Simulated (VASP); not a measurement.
Set up this calculation in VASP 6.6.1, as the native input.

```
Task                   : relaxation of cell and atoms
Functional             : PBE
Dispersion             : D3(BJ)
Potentials or basis    : VASP PAW PBE potentials, release 64 (Mg, C)
Cutoff                 : 600 eV
k mesh                 : 6 × 6 × 4
Occupations            : gaussian, width 0.1 eV
Spin                   : no spin polarisation
Dipole correction      : no
Further INCAR settings : ALGO = Normal; EDIFF = 1e-07; IBRION = 2; EDIFFG = -0.04; NSW = 90; ISIF = 3
```

The structure of Mg2C lies in POSCAR:

```
Mg2C
1.0
    2.7952542400      0.0000000000      0.0000000000
   -1.3976271200      2.4207611800      0.0000000000
    0.0000000000      0.0000000000      5.3548305100
Mg C
2 1
Direct
    0.3333333300      0.6666666700      0.8025305800
    0.6666666700      0.3333333300      0.1974694200
    0.0000000000      0.0000000000      0.0000000000
```

The input as run:

INCAR

```
ALGO     = Normal         # electronic algorithm
EDIFF    = 1E-7           # SCF threshold, eV
EDIFFG   = -0.04          # ionic threshold
ENCUT    = 600            # plane-wave cutoff, eV
GGA      = PE             # functional
GGA_COMPAT= False        
IBRION   = 2              # ionic algorithm
ISIF     = 3              # what is computed and relaxed
ISMEAR   = 0              # smearing method
IVDW     = 12             # dispersion correction
LASPH    = True           # aspherical terms in the spheres
LCHARG   = False          # write CHGCAR
LREAL    = False          # projectors in reciprocal space
LWAVE    = False          # write WAVECAR
NELM     = 120            # most SCF steps
NELMIN   = 4            
NSW      = 90             # ionic steps
PREC     = Accurate       # precision mode
SIGMA    = 0.1            # smearing width, eV
```

KPOINTS

```
k-points
0
Gamma
  6 6 4
```

Potentials or basis: VASP PAW PBE potentials, release 64 (Mg, C).

Command:

```console
$ cat potpaw_PBE.64/Mg/POTCAR potpaw_PBE.64/C/POTCAR > POTCAR
$ mpirun -np 1 vasp_std > vasp.out
```

Results of the run:

```yaml
Relaxed_volume: 16.13 Å³/atom
Relaxed_cell: a = 3.452 Å, b = 3.452 Å, c = 4.689 Å, α = 90.00°, β = 90.00°, γ = 120.00°
Space_group_after_relaxing_to_0.1_Å: P-3m1 (No. 164)
Energy_gained_by_relaxing: 900.8 meV/atom
Ionic_steps: 16
Pressure_after_relaxing: 0.0 GPa
Largest_force_after_relaxing: 0.013 eV/Å
Band_gap_on_the_k_mesh: zero (bands 4 and 5 overlap by 0.78 eV)
Dispersion_energy_per_atom: -0.253 eV
```

Caveat: the k points lie up to 0.35 Å⁻¹ apart in the final cell, too coarse for converged energies and pressures of a metal; the volume moved by over 15 % at a fixed basis, so the end points are rough.

Run time: 110 s on 1 thread of Intel(R) Xeon(R) Processor (Emerald Rapids) (shared host), peak memory 0.19 GiB.
